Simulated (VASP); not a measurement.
# Pd (P6_3/mmc) in VASP: single point with r2SCAN

Aim: the single point of Pd with r2SCAN.

Everything below comes from runs of VASP 6.6.1. Logs are shortened: lines on timing, memory, paths and dates and some standing lists are left out, and cuts for length are marked.

### 1 The cell of the first run

Symmetry: P6_3/mmc, No. 194, hexagonal system. Conventional cell: a = 2.763 Å, b = 2.763 Å, c = 9.118 Å, α = 90.00°, β = 90.00°, γ = 120.00°. Pd (site symmetry -6m2) has 12 Pd at 2.76 to 2.78 Å within 3.6 Å. Pd (site symmetry -3m) has 12 Pd at 2.76 to 2.78 Å within 3.6 Å.

This isn't the form of Pd at room conditions, which is fcc.

### 2 Single point, r2SCAN

POSCAR

```
Pd
1.0
    2.7625616691      0.0000000000      0.0000000000
   -1.3812808346      2.3924485850      0.0000000000
    0.0000000000      0.0000000000      9.1183940900
Pd
4
Direct
    0.6666666667      0.3333333333      0.7500000000
    0.0000000000      0.0000000000      0.5000000000
    0.3333333333      0.6666666667      0.2500000000
    0.0000000000      0.0000000000      0.0000000000
```

INCAR.step1

```
PREC = Accurate
ENCUT = 550
ISMEAR = -1
SIGMA = 0.05
LREAL = F
LASPH = T
NELM = 120
NBANDS = 28
GGA = PE
ALGO = Normal
EDIFF = 1E-5
LWAVE = T
LCHARG = F
GGA_COMPAT = F
```

INCAR.step2

```
PREC = Accurate
ENCUT = 550
EDIFF = 1E-6
ISMEAR = -1
SIGMA = 0.05
LREAL = F
LASPH = T
NELM = 120
ALGO = Normal
ISIF = 2
LWAVE = F
LCHARG = T
METAGGA = R2SCAN
LMIXTAU = T
LELF = T
LVHAR = T
NBANDS = 28
ISTART = 1
GGA_COMPAT = F
```

KPOINTS

```
Automatic mesh
0
Gamma
  11 11 3
```

Potentials or basis: VASP PAW PBE potentials, release 64 (Pd).

The run is started by

```sh
$ cat potpaw_PBE.64/Pd/POTCAR > POTCAR
$ cp INCAR.step1 INCAR
$ mpirun -np 1 vasp_std > vasp.out
$ cp INCAR.step2 INCAR
$ mpirun -np 1 vasp_std > vasp.out
```

OUTCAR:

```text
PREC = Accurate
   ENCUT = 550
   EDIFF = 1E-6
   ISMEAR = -1
   LREAL = F
   LASPH = T
   NELM = 120
   ISIF = 2
   METAGGA = R2SCAN
   ISTART = 1

 ion  position               nearest neighbor table
   1  0.667  0.333  0.750-   2 2.78   4 2.78   2 2.78   4 2.78   2 2.78   4 2.78
   2  0.000  0.000  0.500-   1 2.78   3 2.78   1 2.78   3 2.78   1 2.78   3 2.78
   3  0.333  0.667  0.250-   2 2.78   4 2.78   2 2.78   4 2.78   2 2.78   4 2.78
   4  0.000  0.000  0.000-   1 2.78   3 2.78   1 2.78   3 2.78   1 2.78   3 2.78

  LATTYP: Found a hexagonal cell.
 ALAT       =     2.7625616691
 C/A-ratio  =     3.3007024574

  Lattice vectors:

 A1 = (   2.7625616691,   0.0000000000,   0.0000000000)
 A2 = (  -1.3812808346,   2.3924485850,   0.0000000000)
 A3 = (   0.0000000000,   0.0000000000,   9.1183940900)

Analysis of symmetry for initial positions (statically):
=====================================================================
 Subroutine PRICEL returns:
 Original cell was already a primitive cell.

 Routine SETGRP: Setting up the symmetry group for a
 hexagonal supercell.

 Subroutine GETGRP returns: Found 24 space group operations
 (whereof 12 operations were pure point group operations)
 out of a pool of 24 trial point group operations.

The static configuration has the point symmetry D_3d.
 The point group associated with its full space group is D_6h.

Analysis of symmetry for dynamics (positions and initial velocities):
=====================================================================
 Subroutine PRICEL returns:
 Original cell was already a primitive cell.

 Routine SETGRP: Setting up the symmetry group for a
 hexagonal supercell.

 Subroutine GETGRP returns: Found 24 space group operations
 (whereof 12 operations were pure point group operations)
 out of a pool of 24 trial point group operations.

The dynamic configuration has the point symmetry D_3d.
 The point group associated with its full space group is D_6h.

 Subroutine INISYM returns: Found 24 space group operations
 (whereof 12 operations are pure point group operations),
 and found     1 'primitive' translations

----------------------------------------------------------------------------------------

                                     Primitive cell

  volume of cell :      60.2661

  direct lattice vectors                    reciprocal lattice vectors
     2.762561669  0.000000000  0.000000000     0.361982869  0.208990907  0.000000000
    -1.381280835  2.392448585  0.000000000     0.000000000  0.417981814  0.000000000
     0.000000000  0.000000000  9.118394090     0.000000000  0.000000000  0.109668434

  length of vectors
     2.762561669  2.762561669  9.118394090     0.417981814  0.417981814  0.109668434

  position of ions in fractional coordinates (direct lattice)
     0.666666667  0.333333333  0.750000000
     0.000000000  0.000000000  0.500000000
     0.333333333  0.666666667  0.250000000
     0.000000000  0.000000000  0.000000000

  ion indices of the primitive-cell ions
   primitive index   ion index
                 1           1
                 2           2
                 3           3
                 4           4

----------------------------------------------------------------------------------------

 KPOINTS: Automatic mesh

Automatic generation of k-mesh.
 Grid dimensions read from file:
 generate k-points for:   11   11    3

 Generating k-lattice:

  Cartesian coordinates                     Fractional coordinates (reciprocal lattice)
     0.032907534  0.018999173  0.000000000     0.090909091  0.000000000  0.000000000
     0.000000000  0.037998347  0.000000000     0.000000000  0.090909091  0.000000000
     0.000000000  0.000000000  0.036556145     0.000000000  0.000000000  0.333333333

  Length of vectors
     0.037998347  0.037998347  0.036556145

  Shift w.r.t. Gamma in fractional coordinates (k-lattice)
     0.000000000  0.000000000  0.000000000

 Subroutine IBZKPT returns following result:
 ===========================================

 Found     32 irreducible k-points:

 Following reciprocal coordinates:
            Coordinates               Weight
  0.000000  0.000000  0.000000      1.000000
  0.090909 -0.000000  0.000000      6.000000
  0.181818  0.000000  0.000000      6.000000
  0.272727 -0.000000  0.000000      6.000000
  0.363636 -0.000000  0.000000      6.000000
  0.454545  0.000000  0.000000      6.000000
[... 16 lines left out ...]
  0.090909  0.090909  0.333333     12.000000
  0.181818  0.090909  0.333333     24.000000
 [... further k-points ...]
   k-points           NKPTS =     32   k-points in BZ     NKDIM =     32   number of bands    NBANDS=     28
   number of dos      NEDOS =    301   number of ions     NIONS =      4
   total plane-waves  NPLWV =  40320
   dimension x,y,z NGX =    24 NGY =   24 NGZ =   70
   dimension x,y,z NGXF=    48 NGYF=   48 NGZF=  140
   ions per type =               4
   NGX,Y,Z   is equivalent  to a cutoff of  14.44, 14.44, 12.76 a.u.
   NGXF,Y,Z  is equivalent  to a cutoff of  28.89, 28.89, 25.52 a.u.
 SYSTEM =  unknown system
   PREC   = accura    normal or accurate (medium, high low for compatibility)
   ISTART =      1    job   : 0-new  1-cont  2-samecut
   ICHARG =      0    charge: 1-file 2-atom 10-const
   ISPIN  =      1    spin polarized calculation?
   LNONCOLLINEAR =      F non collinear calculations
   LSORBIT =      F    spin-orbit coupling
   LASPH  =      T    aspherical Exc in radial PAW
   ENCUT  =  550.0 eV  40.42 Ry    6.36 a.u.   5.28  5.28 17.44*2*pi/ulx,y,z
   NELM   =    120;   NELMIN=  2; NELMDL=  0     # of ELM steps
   EDIFF  = 0.1E-05   stopping-criterion for ELM
   LREAL  =      F    real-space projection
   EDIFFG = 0.1E-04   stopping-criterion for IOM
   NSW    =      0    number of steps for IOM
   IBRION =     -1    ionic relax: 0-MD 1-quasi-New 2-CG
   NFREE  =      0    steps in history (QN), initial steepest desc. (CG)
   ISIF   =      2    stress and relaxation
   ISYM   =      2    0-nonsym 1-usesym 2-fastsym
   POTIM  = 0.5000    time-step for ionic-motion
   TEBEG  =    0.0;   TEEND  =   0.0 temperature during run
   PSTRESS=    0.0 pullay stress
   NELECT =      40.0000    total number of electrons
   NUPDOWN=      -1.0000    fix difference up-down
   EMIN   =  10.00;   EMAX   =-10.00  energy-range for DOS
   EFERMI =   0.00;   METHOD = LEGACY
   ISMEAR =    -1;   SIGMA  =   0.05  broadening in eV -4-tet -1-fermi 0-gaus
   EFERMI_NEDOS =   21; number of points for ismear=-14 and -15
   IALGO  =     38    algorithm
   IMIX   =      4    mixing-type and parameters
     AMIX     =   0.40;   BMIX     =  1.00
     AMIX_MAG =   1.60;   BMIX_MAG =  1.00
  volume/ion in A,a.u.               =      15.07       101.67
  Fermi-wavevector in a.u.,A,eV,Ry     =   1.428029  2.698584 27.745929  2.039268
  Thomas-Fermi vector in A             =   2.548135
   LORBIT       =      0    0 simple, 1 ext, 2 COOP (PROOUT), +10 PAW based schemes
   METAGGA = R2SCAN    functional components
   LHFCALC =     F    Hartree Fock is set to
   AEXX    =    0.0000 exact exchange contribution
   IVDW    =     0    specifies the selected vdW correction
   LEPSILON=     F    determine dielectric tensor
   LRPA    =     F    only Hartree local field effects (RPA)
 non-spin polarized calculation
  energy-cutoff  :      550.00
  volume of cell :       60.27
 maximum number of plane-waves:      1789
 NGX is ok and might be reduce to    24

 number of electron      40.0000014 magnetization

 Free energy of the ion-electron system (eV)
  ---------------------------------------------------
  ext. energy  EPLUGINS =         0.00000000
  ---------------------------------------------------
  free energy    TOTEN  =       -91.73007838 eV

  energy without entropy =      -91.65109719  energy(sigma->0) =      -91.69058779

 E-fermi :   9.2925     XC(G=0): -13.9712

 val. band max:        9.2870703297   @ k =   0.2727   0.2727   0.0000
 cond. band min:       9.2974779957   @ k =   0.4545   0.0000   0.0000
 fundamental gap:      0.0104076660
 Fermi energy:         9.2924637833

 k-point     1 :       0.0000    0.0000    0.0000
  band No.  band energies     occupation
      1       2.2381      2.00000
      2       3.8831      2.00000
      3       3.8874      2.00000
      4       3.9988      2.00000
      5       6.3850      2.00000
      6       6.3939      2.00000
[... 20 lines left out ...]
     27      24.1408      0.00000
     28      27.0544      0.00000

 k-point     2 :       0.0909   -0.0000    0.0000
  band No.  band energies     occupation
      1       2.5098      2.00000
      2       4.1264      2.00000
      3       4.1345      2.00000
      4       4.1938      2.00000
      5       6.0546      2.00000
      6       6.2460      2.00000
[... 20 lines left out ...]
     27      24.3088      0.00000
     28      27.1993      0.00000

 k-point     3 :       0.1818    0.0000    0.0000
  band No.  band energies     occupation
      1       3.2476      2.00000
      2       4.5467      2.00000
      3       4.6641      2.00000
      4       4.7421      2.00000
      5       5.5705      2.00000
      6       5.7953      2.00000
[... 20 lines left out ...]
     27      24.7614      0.00000
     28      25.2351      0.00000

 k-point     4 :       0.2727   -0.0000    0.0000
  band No.  band energies     occupation
      1       4.0695      2.00000
      2       4.5493      2.00000
      3       4.6344      2.00000
      4       4.9315      2.00000
      5       5.3895      2.00000
      6       5.4076      2.00000
[... 20 lines left out ...]
     27      23.5851      0.00000
     28      23.7138      0.00000

 k-point     5 :       0.3636   -0.0000    0.0000
  band No.  band energies     occupation
      1       4.1536      2.00000
      2       4.2339      2.00000
      3       4.3147      2.00000
      4       4.8223      2.00000
      5       5.0619      2.00000
      6       5.3504      2.00000
[... 20 lines left out ...]
     27      20.7142      0.00000
     28      20.9374      0.00000

 k-point     6 :       0.4545    0.0000    0.0000
  band No.  band energies     occupation
      1       3.9765      2.00000
      2       3.9986      2.00000
      3       4.1366      2.00000
      4       4.6565      2.00000
      5       4.8533      2.00000
      6       5.3657      2.00000
[... 463 lines left out ...]
      5       4.8123      2.00000
      6       5.0405      2.00000
[... 20 lines left out ...]
     27      20.6373      0.00000
     28      21.8396      0.00000

 k-point    22 :       0.4545    0.0000    0.3333
  band No.  band energies     occupation
      1       4.1041      2.00000
      2       4.1407      2.00000
      3       4.2472      2.00000
      4       4.4786      2.00000
      5       4.6537      2.00000
      6       4.7564      2.00000
[... 20 lines left out ...]
     27      19.6718      0.00000
     28      20.4137      0.00000

 k-point    23 :       0.0909    0.0909    0.3333
  band No.  band energies     occupation
      1       3.2421      2.00000
      2       3.8451      2.00000
      3       4.5954      2.00000
      4       4.7305      2.00000
      5       5.8516      2.00000
      6       5.9445      2.00000
[... 20 lines left out ...]
     27      26.4397      0.00000
     28      26.8496      0.00000

 k-point    24 :       0.1818    0.0909    0.3333
  band No.  band energies     occupation
      1       4.0198      2.00000
      2       4.3975      2.00000
      3       4.9446      2.00000
      4       5.1675      2.00000
      5       5.4356      2.00000
      6       5.6408      2.00000
[... 20 lines left out ...]
     27      23.7263      0.00000
     28      24.3917      0.00000

 [... further k-points ...]

------------------------ aborting loop because EDIFF is reached ----------------------------------------

  FORCE on cell =-STRESS in cart. coord.  units (eV):
  Direction    XX          YY          ZZ          XY          YZ          ZX
  --------------------------------------------------------------------------------------
  -------------------------------------------------------------------------------------
  Total       -0.1937983     -0.1937983     -0.2774694      0.0000000     -0.0000000      0.0000000
  in kB       -5.1521404     -5.1521404     -7.3765402      0.0000000     -0.0000000      0.0000000
  external PRESSURE =      -5.8936070 kB  Pullay stress =       0.0000000 kB

 VOLUME and BASIS-vectors are now :
 -----------------------------------------------------------------------------
  energy-cutoff  :      550.00
  volume of cell :       60.27
      direct lattice vectors                 reciprocal lattice vectors
     2.762561669  0.000000000  0.000000000     0.361982869  0.208990907  0.000000000
    -1.381280835  2.392448585  0.000000000     0.000000000  0.417981814  0.000000000
     0.000000000  0.000000000  9.118394090     0.000000000  0.000000000  0.109668434

 POSITION                                       TOTAL-FORCE (eV/Angst)
 -----------------------------------------------------------------------------------
      1.38128      0.79748      6.83880        -0.000000      0.000000      0.000000
      0.00000      0.00000      4.55920         0.000000      0.000000      0.000000
     -0.00000      1.59497      2.27960         0.000000      0.000000      0.000000
      0.00000      0.00000      0.00000         0.000000      0.000000      0.000000
 -----------------------------------------------------------------------------------
    total drift:                               -0.000000      0.000000      0.000000

  FREE ENERGIE OF THE ION-ELECTRON SYSTEM (eV)
  ---------------------------------------------------
  free  energy   TOTEN  =       -91.7300783841 eV

  energy  without entropy=      -91.6510971907  energy(sigma->0) =      -91.69058779
```

Wall time 6.2 min (1 thread of Intel Xeon 8259CL, shared host); peak memory 0.22 GiB.

Results:

| Quantity | Value |
| --- | --- |
| Free energy | -91.7301 eV |
| Pressure | -0.6 GPa |
| Band gap on the k mesh | zero (bands 20 and 21 overlap by 0.93 eV) |

Caveat: the PAW data sets were made with another functional, which shifts forces and pressure a little.
